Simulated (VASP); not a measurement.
# PbSe (Fm-3m) in VASP: single point with LDA

Aim: the single point of PbSe with LDA.

Program: VASP 6.6.1. These are calculated values, not measurements. Logs are shortened: lines on timing, memory, paths and dates and some standing lists are left out, and cuts for length are marked.

## Step 1: The cell of the first run

Symmetry: Fm-3m, No. 225, cubic system. The conventional cell has a = 6.041 Å, b = 6.041 Å, c = 6.041 Å, α = 90.00°, β = 90.00°, γ = 90.00°. Pb (site symmetry m-3m) has 6 Se at 3.02 Å within 4.0 Å. Se (site symmetry m-3m) has 6 Pb at 3.02 Å within 4.0 Å.

## Step 2: Single point, LDA

Contents of INCAR:

```
PREC = Accurate ; ENCUT = 500
EDIFF = 1E-6 ; ISMEAR = 0
SIGMA = 0.01 ; LREAL = F
LASPH = T ; NELM = 120
ALGO = Normal ; ISIF = 2
LWAVE = F ; LCHARG = F
NBANDS = 17 ; GGA_COMPAT = F
```

Contents of KPOINTS:

```
regular mesh
0
Gamma
  8 8 8
```

Contents of POSCAR:

```
PbSe
1.0
    0.0000000000      3.0203661639      3.0203661639
    3.0203661639      0.0000000000      3.0203661639
    3.0203661639      3.0203661639      0.0000000000
Pb Se
1 1
Direct
    0.0000000000      0.0000000000      0.0000000000
    0.5000000000      0.5000000000      0.5000000000
```

Potentials or basis: VASP PAW LDA potentials, release 64 (Pb_d, Se).

Launch:

```sh
$ cat potpaw_LDA.64/Pb_d/POTCAR potpaw_LDA.64/Se/POTCAR > POTCAR
$ mpirun -np 1 vasp_std > vasp.out
```

OUTCAR:

```text
PREC = Accurate
   ENCUT = 500
   EDIFF = 1E-6
   ISMEAR = 0
   LREAL = F
   LASPH = T
   NELM = 120
   ISIF = 2

 ion  position               nearest neighbor table
   1  0.000  0.000  0.000-   2 3.02   2 3.02   2 3.02   2 3.02   2 3.02   2 3.02
   2  0.500  0.500  0.500-   1 3.02   1 3.02   1 3.02   1 3.02   1 3.02   1 3.02

  LATTYP: Found a face centered cubic cell.
 ALAT       =     6.0407323278

  Lattice vectors:

 A1 = (   0.0000000000,   3.0203661639,   3.0203661639)
 A2 = (   3.0203661639,   0.0000000000,   3.0203661639)
 A3 = (   3.0203661639,   3.0203661639,   0.0000000000)

Analysis of symmetry for initial positions (statically):
=====================================================================
 Subroutine PRICEL returns:
 Original cell was already a primitive cell.

 Routine SETGRP: Setting up the symmetry group for a
 face centered cubic supercell.

 Subroutine GETGRP returns: Found 48 space group operations
 (whereof 48 operations were pure point group operations)
 out of a pool of 48 trial point group operations.

The static configuration has the point symmetry O_h .

Analysis of symmetry for dynamics (positions and initial velocities):
=====================================================================
 Subroutine PRICEL returns:
 Original cell was already a primitive cell.

 Routine SETGRP: Setting up the symmetry group for a
 face centered cubic supercell.

 Subroutine GETGRP returns: Found 48 space group operations
 (whereof 48 operations were pure point group operations)
 out of a pool of 48 trial point group operations.

The dynamic configuration has the point symmetry O_h .

 Subroutine INISYM returns: Found 48 space group operations
 (whereof 48 operations are pure point group operations),
 and found     1 'primitive' translations

----------------------------------------------------------------------------------------

                                     Primitive cell

  volume of cell :      55.1073

  direct lattice vectors                    reciprocal lattice vectors
     0.000000000  3.020366164  3.020366164    -0.165542842  0.165542842  0.165542842
     3.020366164  0.000000000  3.020366164     0.165542842 -0.165542842  0.165542842
     3.020366164  3.020366164  0.000000000     0.165542842  0.165542842 -0.165542842

  length of vectors
     4.271442792  4.271442792  4.271442792     0.286728614  0.286728614  0.286728614

  position of ions in fractional coordinates (direct lattice)
     0.000000000  0.000000000  0.000000000
     0.500000000  0.500000000  0.500000000

  ion indices of the primitive-cell ions
   primitive index   ion index
                 1           1
                 2           2

----------------------------------------------------------------------------------------

 KPOINTS: regular mesh

Automatic generation of k-mesh.
 Grid dimensions read from file:
 generate k-points for:    8    8    8

 Generating k-lattice:

  Cartesian coordinates                     Fractional coordinates (reciprocal lattice)
    -0.020692855  0.020692855  0.020692855     0.125000000  0.000000000  0.000000000
     0.020692855 -0.020692855  0.020692855     0.000000000  0.125000000  0.000000000
     0.020692855  0.020692855 -0.020692855     0.000000000  0.000000000  0.125000000

  Length of vectors
     0.035841077  0.035841077  0.035841077

  Shift w.r.t. Gamma in fractional coordinates (k-lattice)
     0.000000000  0.000000000  0.000000000

 Subroutine IBZKPT returns following result:
 ===========================================

 Found     29 irreducible k-points:

 Following reciprocal coordinates:
            Coordinates               Weight
  0.000000  0.000000  0.000000      1.000000
  0.125000  0.000000  0.000000      8.000000
  0.250000  0.000000  0.000000      8.000000
  0.375000  0.000000  0.000000      8.000000
  0.500000  0.000000  0.000000      4.000000
  0.125000  0.125000  0.000000      6.000000
[... 16 lines left out ...]
  0.500000  0.250000  0.125000     48.000000
 -0.375000  0.250000  0.125000     24.000000
 [... further k-points ...]
   k-points           NKPTS =     29   k-points in BZ     NKDIM =     29   number of bands    NBANDS=     17
   number of dos      NEDOS =    301   number of ions     NIONS =      2
   total plane-waves  NPLWV =  32768
   dimension x,y,z NGX =    32 NGY =   32 NGZ =   32
   dimension x,y,z NGXF=    64 NGYF=   64 NGZF=   64
   ions per type =               1   1
   NGX,Y,Z   is equivalent  to a cutoff of  12.45, 12.45, 12.45 a.u.
   NGXF,Y,Z  is equivalent  to a cutoff of  24.91, 24.91, 24.91 a.u.
 SYSTEM =  unknown system
   PREC   = accura    normal or accurate (medium, high low for compatibility)
   ISTART =      0    job   : 0-new  1-cont  2-samecut
   ICHARG =      2    charge: 1-file 2-atom 10-const
   ISPIN  =      1    spin polarized calculation?
   LNONCOLLINEAR =      F non collinear calculations
   LSORBIT =      F    spin-orbit coupling
   LASPH  =      T    aspherical Exc in radial PAW
   ENCUT  =  500.0 eV  36.75 Ry    6.06 a.u.   7.79  7.79  7.79*2*pi/ulx,y,z
   NELM   =    120;   NELMIN=  2; NELMDL= -5     # of ELM steps
   EDIFF  = 0.1E-05   stopping-criterion for ELM
   LREAL  =      F    real-space projection
   EDIFFG = 0.1E-04   stopping-criterion for IOM
   NSW    =      0    number of steps for IOM
   IBRION =     -1    ionic relax: 0-MD 1-quasi-New 2-CG
   NFREE  =      0    steps in history (QN), initial steepest desc. (CG)
   ISIF   =      2    stress and relaxation
   ISYM   =      2    0-nonsym 1-usesym 2-fastsym
   POTIM  = 0.5000    time-step for ionic-motion
   TEBEG  =    0.0;   TEEND  =   0.0 temperature during run
   PSTRESS=    0.0 pullay stress
   NELECT =      20.0000    total number of electrons
   NUPDOWN=      -1.0000    fix difference up-down
   EMIN   =  10.00;   EMAX   =-10.00  energy-range for DOS
   EFERMI =   0.00;   METHOD = LEGACY
   ISMEAR =     0;   SIGMA  =   0.01  broadening in eV -4-tet -1-fermi 0-gaus
   EFERMI_NEDOS =   21; number of points for ismear=-14 and -15
   IALGO  =     38    algorithm
   IMIX   =      4    mixing-type and parameters
     AMIX     =   0.40;   BMIX     =  1.00
     AMIX_MAG =   1.60;   BMIX_MAG =  1.00
  volume/ion in A,a.u.               =      27.55       185.94
  Fermi-wavevector in a.u.,A,eV,Ry     =   1.167746  2.206721 18.553338  1.363632
  Thomas-Fermi vector in A             =   2.304242
   LORBIT       =      0    0 simple, 1 ext, 2 COOP (PROOUT), +10 PAW based schemes
   GGA     = CA    functional components
   LHFCALC =     F    Hartree Fock is set to
   AEXX    =    0.0000 exact exchange contribution
   IVDW    =     0    specifies the selected vdW correction
   LEPSILON=     F    determine dielectric tensor
   LRPA    =     F    only Hartree local field effects (RPA)
 non-spin polarized calculation
 Gauss-broadening in eV      SIGMA  =   0.01
  energy-cutoff  :      500.00
  volume of cell :       55.11
 maximum number of plane-waves:      1424
   NGX = 15   NGY = 15   NGZ = 15

 number of electron      20.0000005 magnetization

 Free energy of the ion-electron system (eV)
  ---------------------------------------------------
  ext. energy  EPLUGINS =         0.00000000
  ---------------------------------------------------
  free energy    TOTEN  =        -9.45818719 eV

  energy without entropy =       -9.45816792  energy(sigma->0) =       -9.45817756

 E-fermi :   5.4693     XC(G=0): -10.0249

 val. band max:        5.4569499695   @ k =   0.5000   0.0000   0.0000
 cond. band min:       5.4816126275   @ k =   0.5000   0.0000   0.0000
 fundamental gap:      0.0246626581
 Fermi energy:         5.4692812987

 k-point     1 :       0.0000    0.0000    0.0000
  band No.  band energies     occupation
      1     -11.4367      2.00000
      2     -11.4367      2.00000
      3     -11.4326      2.00000
      4     -11.4326      2.00000
      5     -11.4326      2.00000
      6      -8.5419      2.00000
[... 9 lines left out ...]
     16      11.8088      0.00000
     17      13.3150      0.00000

 k-point     2 :       0.1250    0.0000    0.0000
  band No.  band energies     occupation
      1     -11.4406      2.00000
      2     -11.4406      2.00000
      3     -11.4320      2.00000
      4     -11.4273      2.00000
      5     -11.4273      2.00000
      6      -8.4142      2.00000
[... 9 lines left out ...]
     16      12.1657      0.00000
     17      14.5961      0.00000

 k-point     3 :       0.2500    0.0000    0.0000
  band No.  band energies     occupation
      1     -11.4510      2.00000
      2     -11.4510      2.00000
      3     -11.4309      2.00000
      4     -11.4134      2.00000
      5     -11.4134      2.00000
      6      -8.0611      2.00000
[... 9 lines left out ...]
     16      13.0519      0.00000
     17      16.6654      0.00000

 k-point     4 :       0.3750    0.0000    0.0000
  band No.  band energies     occupation
      1     -11.4616      2.00000
      2     -11.4616      2.00000
      3     -11.4303      2.00000
      4     -11.3994      2.00000
      5     -11.3994      2.00000
      6      -7.6079      2.00000
[... 9 lines left out ...]
     16      14.3765      0.00000
     17      16.9513      0.00000
[... 343 lines left out ...]
      1     -11.4870      2.00000
      2     -11.4396      2.00000
      3     -11.4358      2.00000
      4     -11.4071      2.00000
      5     -11.4033      2.00000
      6      -7.7512      2.00000
[... 9 lines left out ...]
     16      14.9569      0.00000
     17      15.4775      0.00000

 k-point    23 :       0.5000    0.2500    0.1250
  band No.  band energies     occupation
      1     -11.5029      2.00000
      2     -11.4472      2.00000
      3     -11.4282      2.00000
      4     -11.4042      2.00000
      5     -11.3948      2.00000
      6      -7.3452      2.00000
[... 9 lines left out ...]
     16      15.3447      0.00000
     17      16.5123      0.00000

 k-point    24 :      -0.3750    0.2500    0.1250
  band No.  band energies     occupation
      1     -11.5086      2.00000
      2     -11.4511      2.00000
      3     -11.4208      2.00000
      4     -11.4083      2.00000
      5     -11.3901      2.00000
      6      -7.1425      2.00000
[... 9 lines left out ...]
     16      16.2555      0.00000
     17      16.3195      0.00000

 [... further k-points ...]

------------------------ aborting loop because EDIFF is reached ----------------------------------------

  FORCE on cell =-STRESS in cart. coord.  units (eV):
  Direction    XX          YY          ZZ          XY          YZ          ZX
  --------------------------------------------------------------------------------------
  -------------------------------------------------------------------------------------
  Total        0.0466241      0.0466241      0.0466241     -0.0000000      0.0000000     -0.0000000
  in kB        1.3555388      1.3555388      1.3555388     -0.0000000      0.0000000     -0.0000000
  external PRESSURE =       1.3555388 kB  Pullay stress =       0.0000000 kB

 VOLUME and BASIS-vectors are now :
 -----------------------------------------------------------------------------
  energy-cutoff  :      500.00
  volume of cell :       55.11
      direct lattice vectors                 reciprocal lattice vectors
     0.000000000  3.020366164  3.020366164    -0.165542842  0.165542842  0.165542842
     3.020366164  0.000000000  3.020366164     0.165542842 -0.165542842  0.165542842
     3.020366164  3.020366164  0.000000000     0.165542842  0.165542842 -0.165542842

 POSITION                                       TOTAL-FORCE (eV/Angst)
 -----------------------------------------------------------------------------------
      0.00000      0.00000      0.00000         0.000000     -0.000000     -0.000000
      3.02037      3.02037      3.02037        -0.000000      0.000000      0.000000
 -----------------------------------------------------------------------------------
    total drift:                                0.000000     -0.000000     -0.000000

  FREE ENERGIE OF THE ION-ELECTRON SYSTEM (eV)
  ---------------------------------------------------
  free  energy   TOTEN  =        -9.4581871898 eV

  energy  without entropy=       -9.4581679212  energy(sigma->0) =       -9.45817756
```

It took 17 s on 1 thread of Intel Xeon 8481C, shared host; peak memory 0.17 GiB.

What came out:

```
Free energy            : -9.4582 eV
Pressure               : 0.1 GPa
Band gap on the k mesh : 0.02 eV
```

Levels at points of the mesh, in eV from the valence-band top:
| k point | band 8 | band 9 | band 10 | band 11 | band 12 | band 13 |
| --- | --- | --- | --- | --- | --- | --- |
| (0.00, 0.00, 0.00) | -2.09 | -2.09 | -2.09 | 4.65 | 4.65 | 4.65 |
| (0.50, 0.00, 0.00) | -1.64 | -1.64 | 0.00 | 0.02 | 1.48 | 1.48 |
| (0.50, 0.50, 0.00) | -5.40 | -3.54 | -3.54 | 3.41 | 5.62 | 5.62 |

Caveat: spin-orbit coupling is left out, which moves the levels of the heavy elements. A k mesh can miss the band edges.
